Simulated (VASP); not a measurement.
Here is a VASP 6.6.1 calculation.

Contents of INCAR:

```
PREC = Accurate
ENCUT = 520
EDIFF = 1E-6
ISMEAR = -1
SIGMA = 0.02
LREAL = Auto
LASPH = True
NELM = 150
ALGO = Normal
ISIF = 2
LWAVE = False
LCHARG = False
ISPIN = 2
MAGMOM = 0 0 0 0 0 0 0 0 0 0 0 0 0 0 0 0 0 0 1
LORBIT = 11
LMAXMIX = 4
GGA = PE
NBANDS = 60
```

File KPOINTS:

```
Automatic mesh
0
Gamma
  2 2 1
```

POSCAR

```
CoC18
1.0
    7.3980000000      0.0000000000      0.0000000000
   -3.6990000000      6.4068560000      0.0000000000
    0.0000000000      0.0000000000     11.0000000000
C Co
18 1
Direct
   -0.0014584810     -0.0037811039      0.0929110591
    0.2194107726      0.1054327724      0.0928077202
   -0.0038549363      0.3287761003      0.0931776334
    0.2190196903      0.4401527231      0.0908485505
   -0.0013905601      0.6638301397      0.0933249538
    0.2194976933      0.7754846814      0.0931784397
    0.3310661395     -0.0037810955      0.0929110235
    0.5544536092      0.1080447457      0.0929106451
    0.3306845902      0.3279803981      0.0907463228
    0.5545218238      0.4401527093      0.0908485196
    0.3309969746      0.6641077233      0.0908487960
    0.5548343670      0.7762799756      0.0907471324
    0.6661098946     -0.0011689776      0.0928089517
    0.8869799050      0.1080447465      0.0929106822
    0.6660198062      0.3287761144      0.0931775870
    0.8869103256      0.4404318842      0.0933253615
    0.6664994846      0.6641076925      0.0908488549
    0.8893757335      0.7754846605      0.0931784838
    0.4427682673      0.5521481101      0.2312166827
```

Potentials or basis: VASP PAW PBE potentials, release 64 (C, Co).

Run with:

```bash
$ cat potpaw_PBE.64/C/POTCAR potpaw_PBE.64/Co/POTCAR > POTCAR
$ mpirun -np 1 vasp_std > vasp.out
```

**Question.** What does it give for the site moments?

**Answer.** C +0.01; Co +1.38 μB.

**Question.** Predict the largest force.

**Answer.** 0.029 eV/Å.

**Question.** Estimate the net moment.

**Answer.** 1.86 μB per cell.

Forces in eV/Å, atoms in the order of the input:
```
C    0.007  0.000  0.000
C    0.000 -0.012  0.006
C   -0.005  0.008 -0.001
C   -0.004  0.002 -0.004
C    0.000  0.003 -0.001
C   -0.002 -0.007 -0.003
C   -0.007  0.000  0.000
C    0.010  0.000  0.002
C    0.000  0.022 -0.011
C    0.004  0.002 -0.004
C   -0.004 -0.007 -0.001
C    0.000 -0.014 -0.014
C    0.000  0.013  0.005
C   -0.010  0.000  0.002
C    0.005  0.008 -0.001
C    0.000 -0.005 -0.002
C    0.004 -0.007 -0.001
C    0.002 -0.007 -0.003
Co   0.000  0.000  0.029
```

Caveat: the k points lie up to 0.49 Å⁻¹ apart; there is no dipole correction, which matters where the two faces differ.

Time and hardware: the PBE single point behind this (19 atoms in its input) took 12 min of wall time on one MPI rank of Intel Xeon Platinum 8259CL (Skylake/Cascade Lake). The host was shared with other jobs.
